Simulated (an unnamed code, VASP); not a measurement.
Two plane-wave programs on ZnSe

```
CELL_PARAMETERS angstrom
4.22749 0.00000 0.00000
-2.11375 3.66112 0.00000
0.00000 0.00000 28.00000
ATOMIC_POSITIONS crystal
Zn 0.33333 0.66667 0.50018
Se 0.66667 0.33333 0.49982
```

Change from the starting cell: biaxial strain +0.040, atoms relaxed.

Alike in both runs: functional PBE; dispersion D3(BJ); k mesh 9 × 9 × 1; occupations gaussian, width 0.02 eV; no spin polarisation.

The unnamed code relaxed the structure, and its values are those at the end. VASP's run is a single point on that final structure, the one shown.

```csv
,VASP,unnamed code
version,VASP 6.6.1,unnamed code
potentials or method,"VASP PAW PBE potentials, release 64 (Zn, Se), cutoff 400 eV","scalar-relativistic, plane waves, PAW"
valence electrons in the cell,18,28
```

|  | VASP | unnamed code | unnamed code less VASP |
| --- | --- | --- | --- |
| gap on the k mesh at the Fermi level (eV) | 1.19 | 1.19 | +0.001 |
| least direct gap on the mesh (eV) | 1.42 | 1.42 | +0.003 |

VASP's potentials hold 18 valence electrons a cell and the unnamed code's 28, so a difference there can come from the potentials and not from the codes. The unnamed code's warnings: stress scf threshold loose.
